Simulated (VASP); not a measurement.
# Ir (P6_3/mmc) in VASP: single point with r2SCAN

Aim: the single point of Ir with r2SCAN.

Program: VASP 6.6.1. These are calculated values, not measurements. Logs are shortened: lines on timing, memory, paths and dates and some standing lists are left out, and cuts for length are marked.

### 1 The cell of the first run

It takes space group P6_3/mmc (No. 194, hexagonal). The conventional cell has a = 2.793 Å, b = 2.793 Å, c = 4.395 Å, α = 90.00°, β = 90.00°, γ = 120.00°. Within 3.6 Å of Ir (site symmetry -6m2) lie 12 Ir at 2.73 to 2.79 Å.

This isn't the form of Ir at room conditions, which is fcc.

### 2 Single point, r2SCAN (strain +0.015 along x and y, -0.015 along z)

Input file POSCAR:

```
Ir
1.0
    2.7926485630      0.0000000000      0.0000000000
   -1.3963242815      2.4185045994      0.0000000000
    0.0000000000      0.0000000000      4.3953556500
Ir
2
Direct
    0.6666666667      0.3333333333      0.7500000000
    0.3333333333      0.6666666667      0.2500000000
```

Input file INCAR.step1:

```
SYSTEM = Ir
PREC = Accurate
ENCUT = 620
ISMEAR = 0
SIGMA = 0.15
LREAL = .False.
LASPH = .True.
NELM = 120
NBANDS = 24
GGA = PE
ALGO = Normal
EDIFF = 1E-5
LWAVE = .True.
LCHARG = .False.
GGA_COMPAT = .False.
```

Input file INCAR.step2:

```
SYSTEM = Ir
PREC = Accurate
ENCUT = 620
EDIFF = 1E-6
ISMEAR = 0
SIGMA = 0.15
LREAL = .False.
LASPH = .True.
NELM = 120
ALGO = Normal
ISIF = 2
LWAVE = .False.
LCHARG = .False.
METAGGA = R2SCAN
LMIXTAU = .True.
NBANDS = 24
ISTART = 1
GGA_COMPAT = .False.
```

Input file KPOINTS:

```
regular mesh
0
Gamma
  18 18 12
  0 0 0
```

Potentials or basis: VASP PAW PBE potentials, release 64 (Ir_sv_GW).

Command:

```console
$ cat potpaw_PBE.64/Ir_sv_GW/POTCAR > POTCAR
$ cp INCAR.step1 INCAR
$ mpirun -np 1 vasp_std > vasp.out
$ cp INCAR.step2 INCAR
$ mpirun -np 1 vasp_std > vasp.out
```

OUTCAR:

```text
SYSTEM = Ir
   PREC = Accurate
   ENCUT = 620
   EDIFF = 1E-6
   ISMEAR = 0
   LREAL = .False.
   LASPH = .True.
   NELM = 120
   ISIF = 2
   METAGGA = R2SCAN
   ISTART = 1

 ion  position               nearest neighbor table
   1  0.667  0.333  0.750-   2 2.73   2 2.73   2 2.73   2 2.73   2 2.73   2 2.73
   2  0.333  0.667  0.250-   1 2.73   1 2.73   1 2.73   1 2.73   1 2.73   1 2.73

  LATTYP: Found a hexagonal cell.
 ALAT       =     2.7926485630
 C/A-ratio  =     1.5739021760

  Lattice vectors:

 A1 = (   2.7926485630,   0.0000000000,   0.0000000000)
 A2 = (  -1.3963242815,   2.4185045994,   0.0000000000)
 A3 = (   0.0000000000,   0.0000000000,   4.3953556500)

Analysis of symmetry for initial positions (statically):
=====================================================================
 Subroutine PRICEL returns:
 Original cell was already a primitive cell.

 Routine SETGRP: Setting up the symmetry group for a
 hexagonal supercell.

 Subroutine GETGRP returns: Found 24 space group operations
 (whereof 12 operations were pure point group operations)
 out of a pool of 24 trial point group operations.

The static configuration has the point symmetry D_3d.
 The point group associated with its full space group is D_6h.

Analysis of symmetry for dynamics (positions and initial velocities):
=====================================================================
 Subroutine PRICEL returns:
 Original cell was already a primitive cell.

 Routine SETGRP: Setting up the symmetry group for a
 hexagonal supercell.

 Subroutine GETGRP returns: Found 24 space group operations
 (whereof 12 operations were pure point group operations)
 out of a pool of 24 trial point group operations.

The dynamic configuration has the point symmetry D_3d.
 The point group associated with its full space group is D_6h.

 Subroutine INISYM returns: Found 24 space group operations
 (whereof 12 operations are pure point group operations),
 and found     1 'primitive' translations

----------------------------------------------------------------------------------------

                                     Primitive cell

  volume of cell :      29.6864

  direct lattice vectors                    reciprocal lattice vectors
     2.792648563  0.000000000  0.000000000     0.358083009  0.206739322  0.000000000
    -1.396324282  2.418504599  0.000000000     0.000000000  0.413478643  0.000000000
     0.000000000  0.000000000  4.395355650     0.000000000  0.000000000  0.227512875

  length of vectors
     2.792648563  2.792648563  4.395355650     0.413478643  0.413478643  0.227512875

  position of ions in fractional coordinates (direct lattice)
     0.666666667  0.333333333  0.750000000
     0.333333333  0.666666667  0.250000000

  ion indices of the primitive-cell ions
   primitive index   ion index
                 1           1
                 2           2

----------------------------------------------------------------------------------------

 KPOINTS: regular mesh

Automatic generation of k-mesh.
 Grid dimensions read from file:
 generate k-points for:   18   18   12

 Generating k-lattice:

  Cartesian coordinates                     Fractional coordinates (reciprocal lattice)
     0.019893500  0.011485518  0.000000000     0.055555556 -0.000000000  0.000000000
     0.000000000  0.022971036  0.000000000     0.000000000  0.055555556  0.000000000
     0.000000000  0.000000000  0.018959406     0.000000000  0.000000000  0.083333333

  Length of vectors
     0.022971036  0.022971036  0.018959406

  Shift w.r.t. Gamma in fractional coordinates (k-lattice)
     0.000000000  0.000000000  0.000000000

 Subroutine IBZKPT returns following result:
 ===========================================

 Found    259 irreducible k-points:

 Following reciprocal coordinates:
            Coordinates               Weight
  0.000000  0.000000  0.000000      1.000000
  0.055556  0.000000  0.000000      6.000000
  0.111111  0.000000  0.000000      6.000000
  0.166667 -0.000000  0.000000      6.000000
  0.222222 -0.000000  0.000000      6.000000
  0.277778  0.000000  0.000000      6.000000
[... 16 lines left out ...]
  0.333333  0.111111  0.000000     12.000000
  0.388889  0.111111  0.000000     12.000000
 [... further k-points ...]
   k-points           NKPTS =    259   k-points in BZ     NKDIM =    259   number of bands    NBANDS=     24
   number of dos      NEDOS =    301   number of ions     NIONS =      2
   total plane-waves  NPLWV =  20736
   dimension x,y,z NGX =    24 NGY =   24 NGZ =   36
   dimension x,y,z NGXF=    48 NGYF=   48 NGZF=   72
   ions per type =               2
   NGX,Y,Z   is equivalent  to a cutoff of  14.29, 14.29, 13.62 a.u.
   NGXF,Y,Z  is equivalent  to a cutoff of  28.57, 28.57, 27.23 a.u.
 SYSTEM =  Ir
   PREC   = accura    normal or accurate (medium, high low for compatibility)
   ISTART =      1    job   : 0-new  1-cont  2-samecut
   ICHARG =      0    charge: 1-file 2-atom 10-const
   ISPIN  =      1    spin polarized calculation?
   LNONCOLLINEAR =      F non collinear calculations
   LSORBIT =      F    spin-orbit coupling
   LASPH  =      T    aspherical Exc in radial PAW
   ENCUT  =  620.0 eV  45.57 Ry    6.75 a.u.   5.67  5.67  8.92*2*pi/ulx,y,z
   NELM   =    120;   NELMIN=  2; NELMDL=  0     # of ELM steps
   EDIFF  = 0.1E-05   stopping-criterion for ELM
   LREAL  =      F    real-space projection
   EDIFFG = 0.1E-04   stopping-criterion for IOM
   NSW    =      0    number of steps for IOM
   IBRION =     -1    ionic relax: 0-MD 1-quasi-New 2-CG
   NFREE  =      0    steps in history (QN), initial steepest desc. (CG)
   ISIF   =      2    stress and relaxation
   ISYM   =      2    0-nonsym 1-usesym 2-fastsym
   POTIM  = 0.5000    time-step for ionic-motion
   TEBEG  =    0.0;   TEEND  =   0.0 temperature during run
   PSTRESS=    0.0 pullay stress
   NELECT =      34.0000    total number of electrons
   NUPDOWN=      -1.0000    fix difference up-down
   EMIN   =  10.00;   EMAX   =-10.00  energy-range for DOS
   EFERMI =   0.00;   METHOD = LEGACY
   ISMEAR =     0;   SIGMA  =   0.15  broadening in eV -4-tet -1-fermi 0-gaus
   EFERMI_NEDOS =   21; number of points for ismear=-14 and -15
   IALGO  =     38    algorithm
   IMIX   =      4    mixing-type and parameters
     AMIX     =   0.40;   BMIX     =  1.00
     AMIX_MAG =   1.60;   BMIX_MAG =  1.00
  volume/ion in A,a.u.               =      14.84       100.17
  Fermi-wavevector in a.u.,A,eV,Ry     =   1.712834  3.236788 39.916799  2.933802
  Thomas-Fermi vector in A             =   2.790690
   LORBIT       =      0    0 simple, 1 ext, 2 COOP (PROOUT), +10 PAW based schemes
   METAGGA = R2SCAN    functional components
   LHFCALC =     F    Hartree Fock is set to
   AEXX    =    0.0000 exact exchange contribution
   IVDW    =     0    specifies the selected vdW correction
   LEPSILON=     F    determine dielectric tensor
   LRPA    =     F    only Hartree local field effects (RPA)
 non-spin polarized calculation
 Gauss-broadening in eV      SIGMA  =   0.15
  energy-cutoff  :      620.00
  volume of cell :       29.69
 maximum number of plane-waves:      1085
 NGX is ok and might be reduce to    24

 number of electron      34.0000000 magnetization

 Free energy of the ion-electron system (eV)
  ---------------------------------------------------
  ext. energy  EPLUGINS =         0.00000000
  ---------------------------------------------------
  free energy    TOTEN  =      -105.58282614 eV

  energy without entropy =     -105.55562300  energy(sigma->0) =     -105.56922457

 E-fermi :  11.9136     XC(G=0): -15.5473

 val. band max:       11.9132798967   @ k =   0.2222   0.1111   0.4167
 cond. band min:      11.9189894809   @ k =   0.2778   0.2222   0.1667
 fundamental gap:      0.0057095842
 Fermi energy:        11.9135752157

 k-point     1 :       0.0000    0.0000    0.0000
  band No.  band energies     occupation
      1     -83.1435      2.00000
      2     -83.0736      2.00000
      3     -39.7657      2.00000
      4     -39.1152      2.00000
      5     -39.1152      2.00000
      6     -38.9902      2.00000
[... 16 lines left out ...]
     23      28.7748      0.00000
     24      29.5433      0.00000

 k-point     2 :       0.0556    0.0000    0.0000
  band No.  band energies     occupation
      1     -83.1419      2.00000
      2     -83.0726      2.00000
      3     -39.7585      2.00000
      4     -39.1293      2.00000
      5     -39.1202      2.00000
      6     -39.0054      2.00000
[... 16 lines left out ...]
     23      28.9147      0.00000
     24      29.7183      0.00000

 k-point     3 :       0.1111    0.0000    0.0000
  band No.  band energies     occupation
      1     -83.1375      2.00000
      2     -83.0709      2.00000
      3     -39.7377      2.00000
      4     -39.1707      2.00000
      5     -39.1342      2.00000
      6     -39.0488      2.00000
[... 16 lines left out ...]
     23      29.2806      0.00000
     24      30.0109      0.00000

 k-point     4 :       0.1667   -0.0000    0.0000
  band No.  band energies     occupation
      1     -83.1308      2.00000
      2     -83.0687      2.00000
      3     -39.7046      2.00000
      4     -39.2342      2.00000
      5     -39.1554      2.00000
      6     -39.1146      2.00000
[... 16 lines left out ...]
     23      29.4850      0.00000
     24      29.5912      0.00000

 k-point     5 :       0.2222   -0.0000    0.0000
  band No.  band energies     occupation
      1     -83.1222      2.00000
      2     -83.0663      2.00000
      3     -39.6610      2.00000
      4     -39.3122      2.00000
      5     -39.1939      2.00000
      6     -39.1809      2.00000
[... 451 lines left out ...]
 k-point    22 :       0.2778    0.1111    0.0000
  band No.  band energies     occupation
      1     -83.1007      2.00000
      2     -83.0625      2.00000
      3     -39.5394      2.00000
      4     -39.4646      2.00000
      5     -39.3752      2.00000
      6     -39.2380      2.00000
[... 16 lines left out ...]
     23      23.8728      0.00000
     24      27.3089      0.00000

 k-point    23 :       0.3333    0.1111    0.0000
  band No.  band energies     occupation
      1     -83.0926      2.00000
      2     -83.0623      2.00000
      3     -39.5245      2.00000
      4     -39.4869      2.00000
      5     -39.4160      2.00000
      6     -39.2699      2.00000
[... 16 lines left out ...]
     23      22.6549      0.00000
     24      26.7949      0.00000

 k-point    24 :       0.3889    0.1111    0.0000
  band No.  band energies     occupation
      1     -83.0865      2.00000
      2     -83.0629      2.00000
      3     -39.5638      2.00000
      4     -39.4443      2.00000
      5     -39.4426      2.00000
      6     -39.2905      2.00000
[... 16 lines left out ...]
     23      22.7764      0.00000
     24      25.2678      0.00000

 [... further k-points ...]
[... 5 lines left out ...]
  --------------------------------------------------------------------------------------
  -------------------------------------------------------------------------------------
  Total       -3.1169463     -3.1169463     -1.4352389      0.0000000      0.0000000      0.0000000
  in kB     -168.2219577   -168.2219577    -77.4600100      0.0000000      0.0000000      0.0000000
  external PRESSURE =    -137.9679752 kB  Pullay stress =       0.0000000 kB

 VOLUME and BASIS-vectors are now :
 -----------------------------------------------------------------------------
  energy-cutoff  :      620.00
  volume of cell :       29.69
      direct lattice vectors                 reciprocal lattice vectors
     2.792648563  0.000000000  0.000000000     0.358083009  0.206739322  0.000000000
    -1.396324282  2.418504599  0.000000000     0.000000000  0.413478643  0.000000000
     0.000000000  0.000000000  4.395355650     0.000000000  0.000000000  0.227512875

 POSITION                                       TOTAL-FORCE (eV/Angst)
 -----------------------------------------------------------------------------------
      1.39632      0.80617      3.29652        -0.000000      0.000000      0.000000
     -0.00000      1.61234      1.09884         0.000000     -0.000000      0.000000
 -----------------------------------------------------------------------------------
    total drift:                               -0.000000      0.000000     -0.000000

  FREE ENERGIE OF THE ION-ELECTRON SYSTEM (eV)
  ---------------------------------------------------
  free  energy   TOTEN  =      -105.5828261371 eV

  energy  without entropy=     -105.5556230024  energy(sigma->0) =     -105.56922457
```

It took 12 min on 1 thread of Intel Xeon Platinum 8259CL at 2.50GHz (Skylake/Cascade Lake), shared host; peak memory 0.33 GiB.

Results:

* Free energy: -105.5828 eV
* Pressure: -13.8 GPa
* Band gap on the k mesh: zero (bands 17 and 18 overlap by 3.22 eV)

Levels at points of the mesh, in eV from the Fermi level:
| k point | band 15 | band 16 | band 17 | band 18 | band 19 | band 20 |
| --- | --- | --- | --- | --- | --- | --- |
| (0.00, 0.00, 0.00) | -3.08 | -2.61 | -2.61 | -0.39 | 0.21 | 0.21 |
| (0.50, 0.00, 0.00) | -2.76 | 0.44 | 0.91 | 1.01 | 2.79 | 4.20 |
| (0.00, 0.00, 0.50) | -3.98 | -3.98 | -0.50 | -0.50 | -0.50 | -0.50 |
| (0.50, 0.00, 0.50) | -0.95 | -0.95 | 0.73 | 0.73 | 1.98 | 1.98 |

Caveat: the cell differs from its parent crystal (strain +0.015 along x and y, -0.015 along z); the stress differs along the axes, from -17 to -8 GPa; the PAW data sets were made with another functional, which shifts forces and pressure a little; spin-orbit coupling is left out, which moves the levels of the heavy elements.
